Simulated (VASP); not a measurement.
# Sn2Pt3Se2 (R-3m) in VASP: single point with r2SCAN

Aim: the single point of Sn2Pt3Se2 with r2SCAN.

Everything below comes from runs of VASP 6.6.1. Logs are shortened: lines on timing, memory, paths and dates and some standing lists are left out, and cuts for length are marked.

## (1) The cell of the first run

The structure is trigonal, space group R-3m (No. 166). Conventional cell: a = 5.714 Å, b = 5.714 Å, c = 14.002 Å, α = 90.00°, β = 90.00°, γ = 120.00°. Within 3.1 Å of Pt (site symmetry 2/m) lie 2 Se at 2.32 Å and 4 Pt at 2.86 Å and 4 Sn at 2.86 Å. Within 3.1 Å of Se (site symmetry 3m) lie 3 Pt at 2.32 Å and 1 Sn at 3.04 Å. Sn (site symmetry -3m) has 6 Pt at 2.86 Å and 8 Se at 3.04 to 3.68 Å within 3.8 Å. Sn (site symmetry -3m) has 6 Pt at 2.86 Å and 6 Se at 3.37 Å within 3.8 Å.

## (2) Single point, r2SCAN

File POSCAR:

```
Sn2Pt3Se2
1.0
    2.8571980000      4.9488070000      0.0000000000
   -2.8571980000      4.9488070000      0.0000000000
    0.0000000000     -3.2992010000      4.6673850000
Pt Se Sn
3 2 2
Direct
    0.0000000000      0.0000000000      0.5000000000
    0.5000000000      0.0000000000      0.5000000000
    0.0000000000      0.5000000000      0.5000000000
    0.2830000000      0.2830000000      0.8490000000
    0.7170000000      0.7170000000      0.1510000000
    0.5000000000      0.5000000000      0.5000000000
    0.0000000000      0.0000000000      0.0000000000
```

File INCAR.step1:

```
SYSTEM = Sn2Pt3Se2
ALGO = Normal ; EDIFF = 1E-4
ENCUT = 520 ; GGA = PE
ISMEAR = -1 ; LASPH = .TRUE.
LCHARG = .FALSE. ; LREAL = .FALSE.
LWAVE = .TRUE. ; NBANDS = 44
NELM = 100 ; PREC = Accurate
SIGMA = 0.1
```

File INCAR.step2:

```
SYSTEM = Sn2Pt3Se2
ALGO = Normal ; EDIFF = 1E-6
ENCUT = 520 ; ISIF = 2
ISMEAR = -1 ; ISTART = 1
LASPH = .TRUE. ; LCHARG = .TRUE.
LELF = .TRUE. ; LMIXTAU = .TRUE.
LREAL = .FALSE. ; LVHAR = .TRUE.
LWAVE = .FALSE. ; METAGGA = R2SCAN
NBANDS = 44 ; NELM = 100
PREC = Accurate ; SIGMA = 0.1
```

File KPOINTS:

```
k-points
0
G
  7 7 7
  0 0 0
```

Potentials or basis: VASP PAW PBE potentials, release 64 (Pt, Se, Sn_d).

The run is started by

```console
$ cat potpaw_PBE.64/Pt/POTCAR potpaw_PBE.64/Se/POTCAR potpaw_PBE.64/Sn_d/POTCAR > POTCAR
$ cp INCAR.step1 INCAR
$ mpirun -np 1 vasp_std > vasp.out
$ cp INCAR.step2 INCAR
$ mpirun -np 1 vasp_std > vasp.out
```

OUTCAR:

```text
SYSTEM = Sn2Pt3Se2
   EDIFF = 1E-6
   ENCUT = 520
   ISIF = 2
   ISMEAR = -1
   ISTART = 1
   LASPH = .TRUE.
   LREAL = .FALSE.
   METAGGA = R2SCAN
   NELM = 100
   PREC = Accurate

 ion  position               nearest neighbor table
   1  0.000  0.000  0.500-   4 2.32   5 2.32   2 2.86   3 2.86   3 2.86   2 2.86   6 2.86   6 2.86
                             7 2.86   7 2.86
   2  0.500  0.000  0.500-   4 2.32   5 2.32   1 2.86   6 2.86   6 2.86   1 2.86   3 2.86   3 2.86
                             7 2.86   7 2.86
   3  0.000  0.500  0.500-   4 2.32   5 2.32   1 2.86   6 2.86   1 2.86   6 2.86   2 2.86   2 2.86
                             7 2.86   7 2.86
   4  0.283  0.283  0.849-   2 2.32   3 2.32   1 2.32   6 3.04
   5  0.717  0.717  0.151-   2 2.32   3 2.32   1 2.32   6 3.04
   6  0.500  0.500  0.500-   2 2.86   3 2.86   2 2.86   3 2.86   1 2.86   1 2.86   5 3.04   4 3.04

   7  0.000  0.000  0.000-   1 2.86   1 2.86   3 2.86   2 2.86   3 2.86   2 2.86

  LATTYP: Found a trigonal (rhomboedric) cell.
 ALAT       =     5.7157032030
 COS(alpha) =     0.5002286776

  Lattice vectors:

 A1 = (   2.8571980000,   1.6496060000,   4.6673850000)
 A2 = (  -2.8571980000,   1.6496060000,   4.6673850000)
 A3 = (   0.0000000000,  -3.2992010000,   4.6673850000)

Analysis of symmetry for initial positions (statically):
=====================================================================
 Subroutine PRICEL returns:
 Original cell was already a primitive cell.

 Routine SETGRP: Setting up the symmetry group for a
 trigonal (rhombohedral) supercell.

 Subroutine GETGRP returns: Found 12 space group operations
 (whereof 12 operations were pure point group operations)
 out of a pool of 12 trial point group operations.

The static configuration has the point symmetry D_3d.

Analysis of symmetry for dynamics (positions and initial velocities):
=====================================================================
 Subroutine PRICEL returns:
 Original cell was already a primitive cell.

 Routine SETGRP: Setting up the symmetry group for a
 trigonal (rhombohedral) supercell.

 Subroutine GETGRP returns: Found 12 space group operations
 (whereof 12 operations were pure point group operations)
 out of a pool of 12 trial point group operations.

The dynamic configuration has the point symmetry D_3d.

 Subroutine INISYM returns: Found 12 space group operations
 (whereof 12 operations are pure point group operations),
 and found     1 'primitive' translations

----------------------------------------------------------------------------------------

                                     Primitive cell

  volume of cell :     131.9910

  direct lattice vectors                    reciprocal lattice vectors
     2.857198000  4.948807000  0.000000000     0.174996623  0.101034451  0.071417499
    -2.857198000  4.948807000  0.000000000    -0.174996623  0.101034451  0.071417499
     0.000000000 -3.299201000  4.667385000     0.000000000  0.000000000  0.214252735

  length of vectors
     5.714391580  5.714391580  5.715698555     0.214318075  0.214318075  0.214252735

  position of ions in fractional coordinates (direct lattice)
     0.000000000  0.000000000  0.500000000
     0.500000000  0.000000000  0.500000000
     0.000000000  0.500000000  0.500000000
     0.283000000  0.283000000  0.849000000
     0.717000000  0.717000000  0.151000000
     0.500000000  0.500000000  0.500000000
     0.000000000  0.000000000  0.000000000

  ion indices of the primitive-cell ions
   primitive index   ion index
                 1           1
                 2           2
                 3           3
                 4           4
                 5           5
                 6           6
                 7           7

----------------------------------------------------------------------------------------

 KPOINTS: k-points

Automatic generation of k-mesh.
 Grid dimensions read from file:
 generate k-points for:    7    7    7

 Generating k-lattice:

  Cartesian coordinates                     Fractional coordinates (reciprocal lattice)
     0.024999518  0.014433493  0.010202500     0.142857143  0.000000000  0.000000000
    -0.024999518  0.014433493  0.010202500     0.000000000  0.142857143  0.000000000
     0.000000000  0.000000000  0.030607534     0.000000000  0.000000000  0.142857143

  Length of vectors
     0.030616868  0.030616868  0.030607534

  Shift w.r.t. Gamma in fractional coordinates (k-lattice)
     0.000000000  0.000000000  0.000000000

 Subroutine IBZKPT returns following result:
 ===========================================

 Found     44 irreducible k-points:

 Following reciprocal coordinates:
            Coordinates               Weight
  0.000000  0.000000  0.000000      1.000000
  0.142857 -0.000000  0.000000      6.000000
  0.285714 -0.000000  0.000000      6.000000
  0.428571  0.000000  0.000000      6.000000
  0.142857  0.142857  0.000000      6.000000
  0.285714  0.142857  0.000000     12.000000
[... 16 lines left out ...]
  0.142857  0.142857  0.142857      6.000000
  0.285714  0.142857  0.142857     12.000000
 [... further k-points ...]
   k-points           NKPTS =     44   k-points in BZ     NKDIM =     44   number of bands    NBANDS=     44
   number of dos      NEDOS =    301   number of ions     NIONS =      7
   total plane-waves  NPLWV =  84672
   dimension x,y,z NGX =    42 NGY =   42 NGZ =   48
   dimension x,y,z NGXF=    84 NGYF=   84 NGZF=   96
   ions per type =               3   2   2
   NGX,Y,Z   is equivalent  to a cutoff of  12.22, 12.22, 13.96 a.u.
   NGXF,Y,Z  is equivalent  to a cutoff of  24.44, 24.44, 27.92 a.u.
 SYSTEM =  Sn2Pt3Se2
   PREC   = accura    normal or accurate (medium, high low for compatibility)
   ISTART =      1    job   : 0-new  1-cont  2-samecut
   ICHARG =      0    charge: 1-file 2-atom 10-const
   ISPIN  =      1    spin polarized calculation?
   LNONCOLLINEAR =      F non collinear calculations
   LSORBIT =      F    spin-orbit coupling
   LASPH  =      T    aspherical Exc in radial PAW
   ENCUT  =  520.0 eV  38.22 Ry    6.18 a.u.  10.62 10.62 10.63*2*pi/ulx,y,z
   NELM   =    100;   NELMIN=  2; NELMDL=  0     # of ELM steps
   EDIFF  = 0.1E-05   stopping-criterion for ELM
   LREAL  =      F    real-space projection
   EDIFFG = 0.1E-04   stopping-criterion for IOM
   NSW    =      0    number of steps for IOM
   IBRION =     -1    ionic relax: 0-MD 1-quasi-New 2-CG
   NFREE  =      0    steps in history (QN), initial steepest desc. (CG)
   ISIF   =      2    stress and relaxation
   ISYM   =      2    0-nonsym 1-usesym 2-fastsym
   POTIM  = 0.5000    time-step for ionic-motion
   TEBEG  =    0.0;   TEEND  =   0.0 temperature during run
   PSTRESS=    0.0 pullay stress
   NELECT =      70.0000    total number of electrons
   NUPDOWN=      -1.0000    fix difference up-down
   EMIN   =  10.00;   EMAX   =-10.00  energy-range for DOS
   EFERMI =   0.00;   METHOD = LEGACY
   ISMEAR =    -1;   SIGMA  =   0.10  broadening in eV -4-tet -1-fermi 0-gaus
   EFERMI_NEDOS =   21; number of points for ismear=-14 and -15
   IALGO  =     38    algorithm
   IMIX   =      4    mixing-type and parameters
     AMIX     =   0.40;   BMIX     =  1.00
     AMIX_MAG =   1.60;   BMIX_MAG =  1.00
  volume/ion in A,a.u.               =      18.86       127.25
  Fermi-wavevector in a.u.,A,eV,Ry     =   1.325133  2.504138 23.891511  1.755977
  Thomas-Fermi vector in A             =   2.454616
   LORBIT       =      0    0 simple, 1 ext, 2 COOP (PROOUT), +10 PAW based schemes
   METAGGA = R2SCAN    functional components
   LHFCALC =     F    Hartree Fock is set to
   AEXX    =    0.0000 exact exchange contribution
   IVDW    =     0    specifies the selected vdW correction
   LEPSILON=     F    determine dielectric tensor
   LRPA    =     F    only Hartree local field effects (RPA)
 non-spin polarized calculation
  energy-cutoff  :      520.00
  volume of cell :      131.99
 maximum number of plane-waves:      3584
   NGX = 21   NGY = 21   NGZ = 21

 number of electron      69.9999993 magnetization

 Free energy of the ion-electron system (eV)
  ---------------------------------------------------
  ext. energy  EPLUGINS =         0.00000000
  ---------------------------------------------------
  free energy    TOTEN  =      -233.44165847 eV

  energy without entropy =     -233.36208640  energy(sigma->0) =     -233.40187243

 E-fermi :   9.5860     XC(G=0): -12.4377

 val. band max:        9.5846690663   @ k =   0.1429   0.1429   0.1429
 cond. band min:       9.6059517433   @ k =   0.1429  -0.0000   0.0000
 fundamental gap:      0.0212826771
 Fermi energy:         9.5859636710

 k-point     1 :       0.0000    0.0000    0.0000
  band No.  band energies     occupation
      1     -13.1561      2.00000
      2     -13.1141      2.00000
      3     -13.1141      2.00000
      4     -13.0849      2.00000
      5     -13.0849      2.00000
      6     -13.0527      2.00000
[... 36 lines left out ...]
     43      12.7661      0.00000
     44      16.9515      0.00000

 k-point     2 :       0.1429   -0.0000    0.0000
  band No.  band energies     occupation
      1     -13.1546      2.00000
      2     -13.1133      2.00000
      3     -13.1132      2.00000
      4     -13.0837      2.00000
      5     -13.0830      2.00000
      6     -13.0532      2.00000
[... 36 lines left out ...]
     43      13.1512      0.00000
     44      17.1140      0.00000

 k-point     3 :       0.2857   -0.0000    0.0000
  band No.  band energies     occupation
      1     -13.1515      2.00000
      2     -13.1115      2.00000
      3     -13.1109      2.00000
      4     -13.0807      2.00000
      5     -13.0790      2.00000
      6     -13.0549      2.00000
[... 976 lines left out ...]
     43      14.6617      0.00000
     44      16.0996      0.00000

 k-point    24 :       0.2857    0.1429    0.1429
  band No.  band energies     occupation
      1     -13.1528      2.00000
      2     -13.1093      2.00000
      3     -13.1084      2.00000
      4     -13.0804      2.00000
      5     -13.0765      2.00000
      6     -13.0541      2.00000
[... 36 lines left out ...]
     43      14.6812      0.00000
     44      16.1898      0.00000

 [... further k-points ...]

------------------------ aborting loop because EDIFF is reached ----------------------------------------

  FORCE on cell =-STRESS in cart. coord.  units (eV):
  Direction    XX          YY          ZZ          XY          YZ          ZX
  --------------------------------------------------------------------------------------
  -------------------------------------------------------------------------------------
  Total       18.3673585     18.3673206     16.1247322      0.0000000      0.0000127      0.0000000
  in kB      222.9527369    222.9522771    195.7305506      0.0000000      0.0001538      0.0000000
  external PRESSURE =     213.8785215 kB  Pullay stress =       0.0000000 kB

 VOLUME and BASIS-vectors are now :
 -----------------------------------------------------------------------------
  energy-cutoff  :      520.00
  volume of cell :      131.99
      direct lattice vectors                 reciprocal lattice vectors
     2.857198000  4.948807000  0.000000000     0.174996623  0.101034451  0.071417499
    -2.857198000  4.948807000  0.000000000    -0.174996623  0.101034451  0.071417499
     0.000000000 -3.299201000  4.667385000     0.000000000  0.000000000  0.214252735

 POSITION                                       TOTAL-FORCE (eV/Angst)
 -----------------------------------------------------------------------------------
      0.00000     -1.64960      2.33369         0.000000     -0.000000      0.000000
      1.42860      0.82480      2.33369        -0.000000     -0.000000      0.000000
     -1.42860      0.82480      2.33369        -0.000000     -0.000000      0.000000
      0.00000      0.00000      3.96261        -0.000000      0.000003      4.264672
      0.00000      6.59841      0.70478        -0.000000     -0.000003     -4.264672
      0.00000      3.29921      2.33369         0.000000     -0.000000      0.000000
      0.00000      0.00000      0.00000        -0.000000     -0.000000      0.000000
 -----------------------------------------------------------------------------------
    total drift:                                0.000000      0.000000     -0.000000

  FREE ENERGIE OF THE ION-ELECTRON SYSTEM (eV)
  ---------------------------------------------------
  free  energy   TOTEN  =      -233.4416584667 eV

  energy  without entropy=     -233.3620863965  energy(sigma->0) =     -233.40187243
```

Run time: 21 min. Hardware: 1 thread of Intel Xeon 8481C, shared host; peak memory 0.46 GiB.

What came out:

```
Free energy            : -233.4417 eV
Pressure               : 21.4 GPa
Largest force          : 4.265 eV/Å
Band gap on the k mesh : zero (bands 35 and 36 overlap by 0.36 eV)
```

Forces in eV/Å, atoms in the order of the input:
```
Pt   0.000  0.000  0.000
Pt   0.000  0.000  0.000
Pt   0.000  0.000  0.000
Se   0.000  0.000  4.265
Se   0.000  0.000 -4.265
Sn   0.000  0.000  0.000
Sn   0.000  0.000  0.000
```

Caveat: the cell stands under pressure; the PAW data sets were made with another functional, which shifts forces and pressure a little; spin-orbit coupling is left out, which moves the levels of the heavy elements.

The gap in the log of VASP goes by the Fermi energy; the results here count the filled bands.